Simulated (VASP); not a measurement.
# ZnS (F-43m) in VASP: single point with RPBE

Aim: the single point of ZnS with RPBE.

All numbers are computed with VASP 6.6.1; they aren't measurements. Logs are shortened: lines on timing, memory, paths and dates and some standing lists are left out, and cuts for length are marked.

### Step 1. The cell of the first run

The structure is cubic, space group F-43m (No. 216). Conventional cell: a = 5.512 Å, b = 5.512 Å, c = 5.512 Å, α = 90.00°, β = 90.00°, γ = 90.00°. Zn (site symmetry -43m) has 4 S at 2.39 Å within 3.2 Å. Within 3.2 Å of S (site symmetry -43m) lie 4 Zn at 2.39 Å.

### Step 2. Single point, RPBE

File INCAR:

```
ALGO = Normal ; EDIFF = 1E-6
ENCUT = 500 ; GGA = RP
GGA_COMPAT = F ; ISIF = 2
ISMEAR = 0 ; LASPH = T
LCHARG = F ; LREAL = F
LWAVE = F ; NBANDS = 16
NELM = 120 ; PREC = Accurate
SIGMA = 0.02
```

File KPOINTS:

```
k-points
0
Gamma
  8 8 8
```

File POSCAR:

```
ZnS
1.0
    0.0000000000      2.7558734419      2.7558734419
    2.7558734419      0.0000000000      2.7558734419
    2.7558734419      2.7558734419      0.0000000000
Zn S
1 1
Direct
    0.0000000000      0.0000000000      0.0000000000
    0.7500000000      0.7500000000      0.7500000000
```

Potentials or basis: VASP PAW PBE potentials, release 64 (Zn, S).

The run is started by

```sh
> cat potpaw_PBE.64/Zn/POTCAR potpaw_PBE.64/S/POTCAR > POTCAR
> mpirun -np 1 vasp_std > vasp.out
```

OUTCAR:

```text
EDIFF = 1E-6
   ENCUT = 500
   GGA = RP
   ISIF = 2
   ISMEAR = 0
   LASPH = T
   LREAL = F
   NELM = 120
   PREC = Accurate

 ion  position               nearest neighbor table
   1  0.000  0.000  0.000-   2 2.39   2 2.39   2 2.39   2 2.39
   2  0.750  0.750  0.750-   1 2.39   1 2.39   1 2.39   1 2.39

  LATTYP: Found a face centered cubic cell.
 ALAT       =     5.5117468838

  Lattice vectors:

 A1 = (   0.0000000000,   2.7558734419,   2.7558734419)
 A2 = (   2.7558734419,   0.0000000000,   2.7558734419)
 A3 = (   2.7558734419,   2.7558734419,   0.0000000000)

Analysis of symmetry for initial positions (statically):
=====================================================================
 Subroutine PRICEL returns:
 Original cell was already a primitive cell.

 Routine SETGRP: Setting up the symmetry group for a
 face centered cubic supercell.

 Subroutine GETGRP returns: Found 24 space group operations
 (whereof 24 operations were pure point group operations)
 out of a pool of 48 trial point group operations.

The static configuration has the point symmetry T_d .

Analysis of symmetry for dynamics (positions and initial velocities):
=====================================================================
 Subroutine PRICEL returns:
 Original cell was already a primitive cell.

 Routine SETGRP: Setting up the symmetry group for a
 face centered cubic supercell.

 Subroutine GETGRP returns: Found 24 space group operations
 (whereof 24 operations were pure point group operations)
 out of a pool of 48 trial point group operations.

The dynamic configuration has the point symmetry T_d .

 Subroutine INISYM returns: Found 24 space group operations
 (whereof 24 operations are pure point group operations),
 and found     1 'primitive' translations

----------------------------------------------------------------------------------------

                                     Primitive cell

  volume of cell :      41.8608

  direct lattice vectors                    reciprocal lattice vectors
     0.000000000  2.755873442  2.755873442    -0.181430683  0.181430683  0.181430683
     2.755873442  0.000000000  2.755873442     0.181430683 -0.181430683  0.181430683
     2.755873442  2.755873442  0.000000000     0.181430683  0.181430683 -0.181430683

  length of vectors
     3.897393598  3.897393598  3.897393598     0.314247160  0.314247160  0.314247160

  position of ions in fractional coordinates (direct lattice)
     0.000000000  0.000000000  0.000000000
     0.750000000  0.750000000  0.750000000

  ion indices of the primitive-cell ions
   primitive index   ion index
                 1           1
                 2           2

----------------------------------------------------------------------------------------

 KPOINTS: k-points

Automatic generation of k-mesh.
 Grid dimensions read from file:
 generate k-points for:    8    8    8

 Generating k-lattice:

  Cartesian coordinates                     Fractional coordinates (reciprocal lattice)
    -0.022678835  0.022678835  0.022678835     0.125000000  0.000000000  0.000000000
     0.022678835 -0.022678835  0.022678835     0.000000000  0.125000000  0.000000000
     0.022678835  0.022678835 -0.022678835     0.000000000  0.000000000  0.125000000

  Length of vectors
     0.039280895  0.039280895  0.039280895

  Shift w.r.t. Gamma in fractional coordinates (k-lattice)
     0.000000000  0.000000000  0.000000000

 Subroutine IBZKPT returns following result:
 ===========================================

 Found     29 irreducible k-points:

 Following reciprocal coordinates:
            Coordinates               Weight
  0.000000  0.000000  0.000000      1.000000
  0.125000  0.000000  0.000000      8.000000
  0.250000  0.000000  0.000000      8.000000
  0.375000  0.000000  0.000000      8.000000
  0.500000  0.000000  0.000000      4.000000
  0.125000  0.125000  0.000000      6.000000
[... 16 lines left out ...]
  0.500000  0.250000  0.125000     48.000000
 -0.375000  0.250000  0.125000     24.000000
 [... further k-points ...]
   k-points           NKPTS =     29   k-points in BZ     NKDIM =     29   number of bands    NBANDS=     16
   number of dos      NEDOS =    301   number of ions     NIONS =      2
   total plane-waves  NPLWV =  21952
   dimension x,y,z NGX =    28 NGY =   28 NGZ =   28
   dimension x,y,z NGXF=    56 NGYF=   56 NGZF=   56
   ions per type =               1   1
   NGX,Y,Z   is equivalent  to a cutoff of  11.94, 11.94, 11.94 a.u.
   NGXF,Y,Z  is equivalent  to a cutoff of  23.89, 23.89, 23.89 a.u.
 SYSTEM =  unknown system
   PREC   = accura    normal or accurate (medium, high low for compatibility)
   ISTART =      0    job   : 0-new  1-cont  2-samecut
   ICHARG =      2    charge: 1-file 2-atom 10-const
   ISPIN  =      1    spin polarized calculation?
   LNONCOLLINEAR =      F non collinear calculations
   LSORBIT =      F    spin-orbit coupling
   LASPH  =      T    aspherical Exc in radial PAW
   ENCUT  =  500.0 eV  36.75 Ry    6.06 a.u.   7.11  7.11  7.11*2*pi/ulx,y,z
   NELM   =    120;   NELMIN=  2; NELMDL= -5     # of ELM steps
   EDIFF  = 0.1E-05   stopping-criterion for ELM
   LREAL  =      F    real-space projection
[... 7 lines left out ...]
   TEBEG  =    0.0;   TEEND  =   0.0 temperature during run
   PSTRESS=    0.0 pullay stress
   NELECT =      18.0000    total number of electrons
   NUPDOWN=      -1.0000    fix difference up-down
   EMIN   =  10.00;   EMAX   =-10.00  energy-range for DOS
   EFERMI =   0.00;   METHOD = LEGACY
   ISMEAR =     0;   SIGMA  =   0.02  broadening in eV -4-tet -1-fermi 0-gaus
   EFERMI_NEDOS =   21; number of points for ismear=-14 and -15
   IALGO  =     38    algorithm
   IMIX   =      4    mixing-type and parameters
     AMIX     =   0.40;   BMIX     =  1.00
     AMIX_MAG =   1.60;   BMIX_MAG =  1.00
  volume/ion in A,a.u.               =      20.93       141.25
  Fermi-wavevector in a.u.,A,eV,Ry     =   1.235653  2.335045 20.773884  1.526837
  Thomas-Fermi vector in A             =   2.370293
   LORBIT       =      0    0 simple, 1 ext, 2 COOP (PROOUT), +10 PAW based schemes
   GGA     = RP    functional components
   LHFCALC =     F    Hartree Fock is set to
   AEXX    =    0.0000 exact exchange contribution
   IVDW    =     0    specifies the selected vdW correction
   LEPSILON=     F    determine dielectric tensor
   LRPA    =     F    only Hartree local field effects (RPA)
 non-spin polarized calculation
 Gauss-broadening in eV      SIGMA  =   0.02
  energy-cutoff  :      500.00
  volume of cell :       41.86
 maximum number of plane-waves:      1072
   NGX = 15   NGY = 15   NGZ = 15

 number of electron      17.9999992 magnetization

 Free energy of the ion-electron system (eV)
  ---------------------------------------------------
  ext. energy  EPLUGINS =         0.00000000
  ---------------------------------------------------
  free energy    TOTEN  =        -6.20558298 eV

  energy without entropy =       -6.20558298  energy(sigma->0) =       -6.20558298

 E-fermi :   1.7819     XC(G=0):  -9.1218

 val. band max:        1.6895817177   @ k =   0.0000   0.0000   0.0000
 cond. band min:       3.7182056085   @ k =   0.0000   0.0000   0.0000
 fundamental gap:      2.0286238909
 Fermi energy:         1.7819233505

 k-point     1 :       0.0000    0.0000    0.0000
  band No.  band energies     occupation
      1     -11.0391      2.00000
      2      -4.3879      2.00000
      3      -4.3879      2.00000
      4      -4.3879      2.00000
      5      -3.9532      2.00000
      6      -3.9532      2.00000
[... 8 lines left out ...]
     15      13.3593      0.00000
     16      13.5101      0.00000

 k-point     2 :       0.1250    0.0000    0.0000
  band No.  band energies     occupation
      1     -10.9353      2.00000
      2      -4.3810      2.00000
      3      -4.3694      2.00000
      4      -4.3694      2.00000
      5      -3.9544      2.00000
      6      -3.9544      2.00000
[... 8 lines left out ...]
     15      12.8304      0.00000
     16      14.2859      0.00000

 k-point     3 :       0.2500    0.0000    0.0000
  band No.  band energies     occupation
      1     -10.6662      2.00000
      2      -4.3288      2.00000
      3      -4.3288      2.00000
      4      -4.3216      2.00000
      5      -3.9513      2.00000
      6      -3.9513      2.00000
[... 8 lines left out ...]
     15      12.6473      0.00000
     16      13.9748      0.00000

 k-point     4 :       0.3750    0.0000    0.0000
  band No.  band energies     occupation
      1     -10.3645      2.00000
      2      -4.2962      2.00000
      3      -4.2962      2.00000
      4      -4.1055      2.00000
      5      -3.9370      2.00000
      6      -3.9370      2.00000
[... 8 lines left out ...]
     15      13.6787      0.00000
     16      13.6787      0.00000

 k-point     5 :       0.5000    0.0000    0.0000
  band No.  band energies     occupation
      1     -10.2276      2.00000
      2      -4.2858      2.00000
      3      -4.2858      2.00000
      4      -3.9270      2.00000
      5      -3.9270      2.00000
      6      -3.7697      2.00000
[... 8 lines left out ...]
     15      14.9282      0.00000
     16      14.9282      0.00000

 k-point     6 :       0.1250    0.1250    0.0000
  band No.  band energies     occupation
      1     -10.9007      2.00000
      2      -4.3986      2.00000
      3      -4.3531      2.00000
      4      -4.3531      2.00000
      5      -3.9666      2.00000
      6      -3.9437      2.00000
[... 8 lines left out ...]
     15      13.5554      0.00000
     16      14.7312      0.00000
[... 267 lines left out ...]
 k-point    21 :       0.5000    0.5000    0.0000
  band No.  band energies     occupation
      1      -9.9554      2.00000
      2      -4.3628      2.00000
      3      -4.0884      2.00000
      4      -4.0884      2.00000
      5      -3.8889      2.00000
      6      -3.7554      2.00000
[... 8 lines left out ...]
     15      15.2614      0.00000
     16      16.0514      0.00000

 k-point    22 :       0.3750    0.2500    0.1250
  band No.  band energies     occupation
      1     -10.4563      2.00000
      2      -4.3435      2.00000
      3      -4.2686      2.00000
      4      -4.2397      2.00000
      5      -3.9697      2.00000
      6      -3.9203      2.00000
[... 8 lines left out ...]
     15      14.3284      0.00000
     16      16.5592      0.00000

 k-point    23 :       0.5000    0.2500    0.1250
  band No.  band energies     occupation
      1     -10.2053      2.00000
      2      -4.2787      2.00000
      3      -4.2401      2.00000
      4      -4.0938      2.00000
      5      -3.9354      2.00000
      6      -3.8814      2.00000
[... 8 lines left out ...]
     15      15.2366      0.00000
     16      15.7941      0.00000

 k-point    24 :      -0.3750    0.2500    0.1250
  band No.  band energies     occupation
      1     -10.0940      2.00000
      2      -4.2679      2.00000
      3      -4.2230      2.00000
      4      -3.9901      2.00000
      5      -3.9408      2.00000
      6      -3.7136      2.00000
[... 8 lines left out ...]
     15      15.0127      0.00000
     16      15.7021      0.00000

 [... further k-points ...]

------------------------ aborting loop because EDIFF is reached ----------------------------------------

  FORCE on cell =-STRESS in cart. coord.  units (eV):
  Direction    XX          YY          ZZ          XY          YZ          ZX
  --------------------------------------------------------------------------------------
  -------------------------------------------------------------------------------------
  Total        0.0297796      0.0297796      0.0297796      0.0000000      0.0000000      0.0000000
  in kB        1.1397821      1.1397821      1.1397821      0.0000000      0.0000000      0.0000000
  external PRESSURE =       1.1397821 kB  Pullay stress =       0.0000000 kB

 VOLUME and BASIS-vectors are now :
 -----------------------------------------------------------------------------
  energy-cutoff  :      500.00
  volume of cell :       41.86
      direct lattice vectors                 reciprocal lattice vectors
     0.000000000  2.755873442  2.755873442    -0.181430683  0.181430683  0.181430683
     2.755873442  0.000000000  2.755873442     0.181430683 -0.181430683  0.181430683
     2.755873442  2.755873442  0.000000000     0.181430683  0.181430683 -0.181430683

 POSITION                                       TOTAL-FORCE (eV/Angst)
 -----------------------------------------------------------------------------------
      0.00000      0.00000      0.00000        -0.000000     -0.000000     -0.000000
      4.13381      4.13381      4.13381         0.000000      0.000000      0.000000
 -----------------------------------------------------------------------------------
    total drift:                               -0.000000     -0.000000     -0.000001

  FREE ENERGIE OF THE ION-ELECTRON SYSTEM (eV)
  ---------------------------------------------------
  free  energy   TOTEN  =        -6.2055829768 eV

  energy  without entropy=       -6.2055829768  energy(sigma->0) =       -6.20558298
```

Wall time 23 s (1 thread of Intel Xeon (Emerald Rapids), shared host); peak memory 0.16 GiB.

What came out:

```
Free energy            : -6.2056 eV
Pressure               : 0.1 GPa
Band gap on the k mesh : 2.03 eV
```

Caveat: the PAW data sets were made with another functional, which shifts forces and pressure a little.
